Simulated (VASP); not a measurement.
# GaAs (I-4m2) in VASP: further runs

The runs below take GaAs through single point, with PBE.

Everything below comes from runs of VASP 6.6.1. Logs are shortened: lines on timing, memory, paths and dates and some standing lists are left out, and cuts for length are marked.

### 1 The cell of the first run

It takes space group I-4m2 (No. 119, tetragonal). Conventional cell: a = 3.904 Å, b = 3.904 Å, c = 5.921 Å, α = 90.00°, β = 90.00°, γ = 90.00°. Within 3.2 Å of Ga (site symmetry -4m2) lie 4 As at 2.45 Å. As (site symmetry -4m2) has 4 Ga at 2.45 Å within 3.2 Å.

### 2 Single point, PBE (strained cell)

Contents of INCAR:

```
PREC = Accurate
ENCUT = 500
EDIFF = 1E-6
ISMEAR = 0
SIGMA = 0.02
LREAL = F
LASPH = T
NELM = 120
ALGO = Normal
ISIF = 2
LWAVE = F
LCHARG = F
GGA = PE
NBANDS = 16
GGA_COMPAT = F
```

Contents of KPOINTS:

```
regular mesh
0
Gamma
  10 10 10
```

Contents of POSCAR:

```
GaAs
1.0
    0.0000000000      2.7604990877      2.9606075819
    2.7604990877      0.0000000000      2.9606075819
    2.7604990877      2.7604990877      0.0000000000
Ga As
1 1
Direct
    0.0000000000      0.0000000000      0.0000000000
    0.2500000000      0.2500000000      0.2500000000
```

Potentials or basis: VASP PAW PBE potentials, release 64 (Ga_d, As).

On the command line:

```console
$ cat potpaw_PBE.64/Ga_d/POTCAR potpaw_PBE.64/As/POTCAR > POTCAR
$ mpirun -np 1 vasp_std > vasp.out
```

OUTCAR:

```text
PREC = Accurate
   ENCUT = 500
   EDIFF = 1E-6
   ISMEAR = 0
   LREAL = F
   LASPH = T
   NELM = 120
   ISIF = 2
   GGA = PE

 ion  position               nearest neighbor table
   1  0.000  0.000  0.000-   2 2.45   2 2.45   2 2.45   2 2.45
   2  0.250  0.250  0.250-   1 2.45   1 2.45   1 2.45   1 2.45

  LATTYP: Found a body centered tetragonal cell.
 ALAT       =     3.9039352487
 C/A-ratio  =     1.5167298601

  Lattice vectors:

 A1 = (  -2.7604990877,   0.0000000000,   2.9606075819)
 A2 = (   2.7604990877,   0.0000000000,   2.9606075819)
 A3 = (   0.0000000000,   2.7604990877,  -2.9606075819)

Analysis of symmetry for initial positions (statically):
=====================================================================
 Subroutine PRICEL returns:
 Original cell was already a primitive cell.

 Routine SETGRP: Setting up the symmetry group for a
 body centered tetragonal supercell.

 Subroutine GETGRP returns: Found  8 space group operations
 (whereof  8 operations were pure point group operations)
 out of a pool of 16 trial point group operations.

The static configuration has the point symmetry D_2d.

Analysis of symmetry for dynamics (positions and initial velocities):
=====================================================================
 Subroutine PRICEL returns:
 Original cell was already a primitive cell.

 Routine SETGRP: Setting up the symmetry group for a
 body centered tetragonal supercell.

 Subroutine GETGRP returns: Found  8 space group operations
 (whereof  8 operations were pure point group operations)
 out of a pool of 16 trial point group operations.

The dynamic configuration has the point symmetry D_2d.

 Subroutine INISYM returns: Found  8 space group operations
 (whereof  8 operations are pure point group operations),
 and found     1 'primitive' translations

----------------------------------------------------------------------------------------

                                     Primitive cell

  volume of cell :      45.1218

  direct lattice vectors                    reciprocal lattice vectors
     0.000000000  2.760499088  2.960607582    -0.181126667  0.181126667  0.168884253
     2.760499088  0.000000000  2.960607582     0.181126667 -0.181126667  0.168884253
     2.760499088  2.760499088  0.000000000     0.181126667  0.181126667 -0.168884253

  length of vectors
     4.047907171  4.047907171  3.903935249     0.306815303  0.306815303  0.306815303

  position of ions in fractional coordinates (direct lattice)
     0.000000000  0.000000000  0.000000000
     0.250000000  0.250000000  0.250000000

  ion indices of the primitive-cell ions
   primitive index   ion index
                 1           1
                 2           2

----------------------------------------------------------------------------------------

 KPOINTS: regular mesh

Automatic generation of k-mesh.
 Grid dimensions read from file:
 generate k-points for:   10   10   10

 Generating k-lattice:

  Cartesian coordinates                     Fractional coordinates (reciprocal lattice)
    -0.018112667  0.018112667  0.016888425     0.100000000 -0.000000000  0.000000000
     0.018112667 -0.018112667  0.016888425    -0.000000000  0.100000000  0.000000000
     0.018112667  0.018112667 -0.016888425     0.000000000  0.000000000  0.100000000

  Length of vectors
     0.030681530  0.030681530  0.030681530

  Shift w.r.t. Gamma in fractional coordinates (k-lattice)
     0.000000000  0.000000000  0.000000000

 Subroutine IBZKPT returns following result:
 ===========================================

 Found    102 irreducible k-points:

 Following reciprocal coordinates:
            Coordinates               Weight
  0.000000  0.000000  0.000000      1.000000
  0.100000 -0.000000  0.000000      8.000000
  0.200000 -0.000000  0.000000      8.000000
  0.300000 -0.000000  0.000000      8.000000
  0.400000  0.000000  0.000000      8.000000
  0.500000 -0.000000  0.000000      4.000000
[... 16 lines left out ...]
  0.300000  0.300000  0.000000      2.000000
  0.400000  0.300000  0.000000      8.000000
 [... further k-points ...]
   k-points           NKPTS =    102   k-points in BZ     NKDIM =    102   number of bands    NBANDS=     16
   number of dos      NEDOS =    301   number of ions     NIONS =      2
   total plane-waves  NPLWV =  25200
   dimension x,y,z NGX =    30 NGY =   30 NGZ =   28
   dimension x,y,z NGXF=    60 NGYF=   60 NGZF=   56
   ions per type =               1   1
   NGX,Y,Z   is equivalent  to a cutoff of  12.32, 12.32, 11.92 a.u.
   NGXF,Y,Z  is equivalent  to a cutoff of  24.64, 24.64, 23.85 a.u.
 SYSTEM =  unknown system
   PREC   = accura    normal or accurate (medium, high low for compatibility)
   ISTART =      0    job   : 0-new  1-cont  2-samecut
   ICHARG =      2    charge: 1-file 2-atom 10-const
   ISPIN  =      1    spin polarized calculation?
   LNONCOLLINEAR =      F non collinear calculations
   LSORBIT =      F    spin-orbit coupling
   LASPH  =      T    aspherical Exc in radial PAW
   ENCUT  =  500.0 eV  36.75 Ry    6.06 a.u.   7.38  7.38  7.12*2*pi/ulx,y,z
   NELM   =    120;   NELMIN=  2; NELMDL= -5     # of ELM steps
   EDIFF  = 0.1E-05   stopping-criterion for ELM
   LREAL  =      F    real-space projection
   EDIFFG = 0.1E-04   stopping-criterion for IOM
   NSW    =      0    number of steps for IOM
   IBRION =     -1    ionic relax: 0-MD 1-quasi-New 2-CG
   NFREE  =      0    steps in history (QN), initial steepest desc. (CG)
   ISIF   =      2    stress and relaxation
   ISYM   =      2    0-nonsym 1-usesym 2-fastsym
   POTIM  = 0.5000    time-step for ionic-motion
   TEBEG  =    0.0;   TEEND  =   0.0 temperature during run
   PSTRESS=    0.0 pullay stress
   NELECT =      18.0000    total number of electrons
   NUPDOWN=      -1.0000    fix difference up-down
   EMIN   =  10.00;   EMAX   =-10.00  energy-range for DOS
   EFERMI =   0.00;   METHOD = LEGACY
   ISMEAR =     0;   SIGMA  =   0.02  broadening in eV -4-tet -1-fermi 0-gaus
   EFERMI_NEDOS =   21; number of points for ismear=-14 and -15
   IALGO  =     38    algorithm
   IMIX   =      4    mixing-type and parameters
     AMIX     =   0.40;   BMIX     =  1.00
     AMIX_MAG =   1.60;   BMIX_MAG =  1.00
  volume/ion in A,a.u.               =      22.56       152.25
  Fermi-wavevector in a.u.,A,eV,Ry     =   1.205139  2.277382 19.760543  1.452359
  Thomas-Fermi vector in A             =   2.340844
   LORBIT       =      0    0 simple, 1 ext, 2 COOP (PROOUT), +10 PAW based schemes
   GGA     = PE    functional components
   LHFCALC =     F    Hartree Fock is set to
   AEXX    =    0.0000 exact exchange contribution
   IVDW    =     0    specifies the selected vdW correction
   LEPSILON=     F    determine dielectric tensor
   LRPA    =     F    only Hartree local field effects (RPA)
 non-spin polarized calculation
 Gauss-broadening in eV      SIGMA  =   0.02
  energy-cutoff  :      500.00
  volume of cell :       45.12
 maximum number of plane-waves:      1160
 NGX is ok and might be reduce to    30

 number of electron      17.9999990 magnetization

 Free energy of the ion-electron system (eV)
  ---------------------------------------------------
  ext. energy  EPLUGINS =         0.00000000
  ---------------------------------------------------
  free energy    TOTEN  =        -8.22002855 eV

  energy without entropy =       -8.22002855  energy(sigma->0) =       -8.22002855

 E-fermi :   4.1756     XC(G=0):  -9.5996

 val. band max:        4.0918550608   @ k =   0.0000   0.0000   0.0000
 cond. band min:       4.4320708818   @ k =   0.0000   0.0000   0.0000
 fundamental gap:      0.3402158210
 Fermi energy:         4.1755869668

 k-point     1 :       0.0000    0.0000    0.0000
  band No.  band energies     occupation
      1     -10.8802      2.00000
      2     -10.8619      2.00000
      3     -10.8619      2.00000
      4     -10.7952      2.00000
      5     -10.7857      2.00000
      6      -8.7804      2.00000
[... 8 lines left out ...]
     15      13.2955      0.00000
     16      14.4762      0.00000

 k-point     2 :       0.1000   -0.0000    0.0000
  band No.  band energies     occupation
      1     -10.8826      2.00000
      2     -10.8660      2.00000
      3     -10.8597      2.00000
      4     -10.7956      2.00000
      5     -10.7854      2.00000
      6      -8.6627      2.00000
[... 8 lines left out ...]
     15      12.7959      0.00000
     16      13.9469      0.00000

 k-point     3 :       0.2000   -0.0000    0.0000
  band No.  band energies     occupation
      1     -10.8994      2.00000
      2     -10.8649      2.00000
      3     -10.8542      2.00000
      4     -10.7963      2.00000
      5     -10.7840      2.00000
      6      -8.3245      2.00000
[... 8 lines left out ...]
     15      13.2360      0.00000
     16      13.2456      0.00000

 k-point     4 :       0.3000   -0.0000    0.0000
  band No.  band energies     occupation
      1     -10.9227      2.00000
      2     -10.8596      2.00000
      3     -10.8484      2.00000
      4     -10.7963      2.00000
      5     -10.7814      2.00000
      6      -7.8177      2.00000
[... 8 lines left out ...]
     15      13.3564      0.00000
     16      13.5046      0.00000
[... 324 lines left out ...]
 k-point    22 :      -0.2000    0.2000    0.0000
  band No.  band energies     occupation
      1     -10.9291      2.00000
      2     -10.8557      2.00000
      3     -10.8454      2.00000
      4     -10.8004      2.00000
      5     -10.7808      2.00000
      6      -7.6116      2.00000
[... 8 lines left out ...]
     15      14.4236      0.00000
     16      15.1884      0.00000

 k-point    23 :       0.3000    0.3000    0.0000
  band No.  band energies     occupation
      1     -10.9505      2.00000
      2     -10.8324      2.00000
      3     -10.8324      2.00000
      4     -10.7958      2.00000
      5     -10.7891      2.00000
      6      -7.5805      2.00000
[... 8 lines left out ...]
     15      15.9809      0.00000
     16      16.0543      0.00000

 k-point    24 :       0.4000    0.3000    0.0000
  band No.  band energies     occupation
      1     -10.9607      2.00000
      2     -10.8294      2.00000
      3     -10.8269      2.00000
      4     -10.7970      2.00000
      5     -10.7884      2.00000
      6      -7.1601      2.00000
[... 8 lines left out ...]
     15      16.4554      0.00000
     16      16.4603      0.00000

 [... further k-points ...]

------------------------ aborting loop because EDIFF is reached ----------------------------------------

  FORCE on cell =-STRESS in cart. coord.  units (eV):
  Direction    XX          YY          ZZ          XY          YZ          ZX
  --------------------------------------------------------------------------------------
  -------------------------------------------------------------------------------------
  Total        1.4215257      1.4215257      0.1043675      0.0000000      0.0000000      0.0000000
  in kB       50.4753385     50.4753385      3.7058656      0.0000000      0.0000000      0.0000000
  external PRESSURE =      34.8855142 kB  Pullay stress =       0.0000000 kB

 VOLUME and BASIS-vectors are now :
 -----------------------------------------------------------------------------
  energy-cutoff  :      500.00
  volume of cell :       45.12
      direct lattice vectors                 reciprocal lattice vectors
     0.000000000  2.760499088  2.960607582    -0.181126667  0.181126667  0.168884253
     2.760499088  0.000000000  2.960607582     0.181126667 -0.181126667  0.168884253
     2.760499088  2.760499088  0.000000000     0.181126667  0.181126667 -0.168884253

 POSITION                                       TOTAL-FORCE (eV/Angst)
 -----------------------------------------------------------------------------------
      0.00000      0.00000      0.00000         0.000000      0.000000     -0.000000
      1.38025      1.38025      1.48030        -0.000000     -0.000000      0.000000
 -----------------------------------------------------------------------------------
    total drift:                               -0.000003     -0.000003      0.000001

  FREE ENERGIE OF THE ION-ELECTRON SYSTEM (eV)
  ---------------------------------------------------
  free  energy   TOTEN  =        -8.2200285490 eV

  energy  without entropy=       -8.2200285490  energy(sigma->0) =       -8.22002855
```

Wall time 65 s (1 thread of Intel Xeon 8259CL, shared host); peak memory 0.19 GiB.

Results:

```yaml
Free_energy: -8.2200 eV
Pressure: 3.5 GPa
Band_gap_on_the_k_mesh: 0.34 eV
```

Caveat: the cell differs from its parent crystal (strained cell); the cell stands under pressure; semilocal functionals underestimate gaps, and a narrow one can read as zero. A k mesh can miss the band edges.

### 3 Single point, PBE (strained cell)

Contents of INCAR:

```
SYSTEM = GaAs
PREC     = Accurate       ! precision mode
ENCUT    = 500            ! plane-wave cutoff, eV
EDIFF    = 1E-6           ! SCF threshold, eV
ISMEAR   = 0              ! smearing method
SIGMA    = 0.02           ! smearing width, eV
LREAL    = .False.        ! projectors in reciprocal space
LASPH    = .True.         ! aspherical terms in the spheres
NELM     = 120            ! most SCF steps
ALGO     = Normal         ! electronic algorithm
ISIF     = 2              ! what is computed and relaxed
LWAVE    = .False.        ! write WAVECAR
LCHARG   = .True.         ! write CHGCAR
GGA      = PE             ! functional
LELF     = .True.         ! ELF
LVHAR    = .True.       
NBANDS   = 16             ! bands
GGA_COMPAT= .False.
```

Contents of KPOINTS:

```
regular mesh
0
Gamma
  10 10 10
  0 0 0
```

Contents of POSCAR:

```
GaAs
1.0
    0.0000000000      2.7604990877      2.9650287926
    2.7604990877      0.0000000000      2.9650287926
    2.7604990877      2.7604990877      0.0000000000
Ga As
1 1
Direct
    0.0000000000      0.0000000000      0.0000000000
    0.2500000000      0.2500000000      0.2500000000
```

Potentials or basis: VASP PAW PBE potentials, release 64 (Ga_d, As).

On the command line:

```console
$ cat potpaw_PBE.64/Ga_d/POTCAR potpaw_PBE.64/As/POTCAR > POTCAR
$ mpirun -np 1 vasp_std > vasp.out
```

It took 70 s on 1 thread of Intel Xeon 8259CL, shared host; peak memory 0.19 GiB.

Results (log left out):

```yaml
Free_energy: -8.2202 eV
Pressure: 3.4 GPa
Band_gap_on_the_k_mesh: 0.32 eV
```

Stress tensor (GPa, compression positive):
```
4.97 0.00 0.00
0.00 4.97 0.00
0.00 0.00 0.18
```

Levels at points of the mesh, in eV from the valence-band top:
```csv
k point,band 7,band 8,band 9,band 10,band 11,band 12
"(0.00, 0.00, 0.00)",-0.46,0.00,0.00,0.32,3.55,3.55
"(0.50, 0.00, 0.00)",-6.78,-1.59,-0.98,0.76,4.35,4.74
"(0.50, 0.50, 0.00)",-7.24,-2.49,-2.49,1.63,1.96,9.97
"(0.50, 0.00, 0.50)",-6.81,-2.99,-2.94,1.17,1.29,9.56
```

Caveat: the cell differs from its parent crystal (strained cell); the cell stands under pressure; semilocal functionals underestimate gaps, and a narrow one can read as zero.

### 4 Single point, PBE

Contents of INCAR:

```
PREC = Accurate
ENCUT = 500
EDIFF = 1E-6
ISMEAR = 0
SIGMA = 0.01
LREAL = F
LASPH = T
NELM = 120
ALGO = Normal
ISIF = 2
LWAVE = F
LCHARG = F
GGA = PE
NBANDS = 16
GGA_COMPAT = F
```

Contents of KPOINTS:

```
regular mesh
0
Gamma
  10 10 10
```

POSCAR is that of step 3.

On the command line:

```console
$ cat potpaw_PBE.64/Ga_d/POTCAR potpaw_PBE.64/As/POTCAR > POTCAR
$ mpirun -np 1 vasp_std > vasp.out
```

Run time: 70 s. Hardware: 1 thread of Intel Xeon 8259CL, shared host; peak memory 0.19 GiB.

The run converged. Its results:

```
Free energy            : -8.2202 eV
Pressure               : 3.4 GPa
Band gap on the k mesh : 0.32 eV
```

Stress tensor (GPa, compression positive):
```
4.97 0.00 0.00
0.00 4.97 0.00
0.00 0.00 0.18
```

Levels at points of the mesh, in eV from the valence-band top:
```tsv
k point	band 5	band 6	band 7	band 8	band 9	band 10	band 11	band 12	band 13	band 14
(0.00, 0.00, 0.00)	-14.88	-12.86	-0.46	0.00	0.00	0.32	3.55	3.55	3.74	7.44
(0.50, 0.00, 0.00)	-14.87	-11.10	-6.78	-1.59	-0.98	0.76	4.35	4.74	7.65	10.12
(0.50, 0.50, 0.00)	-14.88	-10.55	-7.24	-2.49	-2.49	1.63	1.96	9.97	9.97	10.42
(0.50, 0.00, 0.50)	-14.86	-10.27	-6.81	-2.99	-2.94	1.17	1.29	9.56	9.93	10.80
```

Caveat: the cell stands under pressure; semilocal functionals underestimate gaps, and a narrow one can read as zero.

### 5 Single point, PBE

Contents of INCAR:

```
SYSTEM = GaAs
ALGO     = Normal         ! electronic algorithm
EDIFF    = 1E-6           ! SCF threshold, eV
ENCUT    = 500            ! plane-wave cutoff, eV
GGA      = PE             ! functional
GGA_COMPAT= .False.      
ISIF     = 2              ! what is computed and relaxed
ISMEAR   = 0              ! smearing method
LASPH    = .True.         ! aspherical terms in the spheres
LCHARG   = .False.        ! write CHGCAR
LREAL    = .False.        ! projectors in reciprocal space
LWAVE    = .False.        ! write WAVECAR
NBANDS   = 16             ! bands
NELM     = 120            ! most SCF steps
PREC     = Accurate       ! precision mode
SIGMA    = 0.01           ! smearing width, eV
```

Contents of KPOINTS:

```
k-points
0
Gamma
  10 10 10
  0 0 0
```

POSCAR is that of step 4.

On the command line:

```console
$ cat potpaw_PBE.64/Ga_d/POTCAR potpaw_PBE.64/As/POTCAR > POTCAR
$ mpirun -np 1 vasp_std > vasp.out
```

It took 73 s on 1 thread of Intel Xeon 8259CL, shared host; peak memory 0.19 GiB.

Results (log left out):

```yaml
Free_energy: -8.2202 eV
Pressure: 3.4 GPa
Band_gap_on_the_k_mesh: 0.32 eV
```

Stress tensor (GPa, compression positive):
```
4.97 0.00 0.00
0.00 4.97 0.00
0.00 0.00 0.18
```

Levels at points of the mesh, in eV from the valence-band top:
```tsv
k point	band 5	band 6	band 7	band 8	band 9	band 10	band 11	band 12	band 13	band 14
(0.00, 0.00, 0.00)	-14.88	-12.86	-0.46	0.00	0.00	0.32	3.55	3.55	3.74	7.44
(0.50, 0.00, 0.00)	-14.87	-11.10	-6.78	-1.59	-0.98	0.76	4.35	4.74	7.65	10.12
(0.50, 0.50, 0.00)	-14.88	-10.55	-7.24	-2.49	-2.49	1.63	1.96	9.97	9.97	10.42
(0.50, 0.00, 0.50)	-14.86	-10.27	-6.81	-2.99	-2.94	1.17	1.29	9.56	9.93	10.80
```

Caveat: the cell stands under pressure; semilocal functionals underestimate gaps, and a narrow one can read as zero.

### 6 Overview

```csv
cell,smearing,gap on the mesh (eV),pressure (GPa)
"a = 4.048, b = 4.048, c = 3.904 Å, angles 61.2, 61.2, 57.7°, 2 atoms",gaussian 0.02 eV,0.34,3.5
"a = 4.051, b = 4.051, c = 3.904 Å, angles 61.2, 61.2, 57.6°, 2 atoms",gaussian 0.02 eV,0.32,3.4
"a = 4.051, b = 4.051, c = 3.904 Å, angles 61.2, 61.2, 57.6°, 2 atoms",gaussian 0.01 eV,0.32,3.4
```

Alike in all rows: task single point; level PBE; potentials or basis VASP PAW PBE potentials, release 64 (Ga_d, As); no spin polarisation; k mesh 10 × 10 × 10; cutoff (eV) 500.

Caveats: the cell stands under pressure; semilocal functionals underestimate gaps, and a narrow one can read as zero.

Total energies depend on the potentials used, so only differences within one code and one set of settings carry meaning.
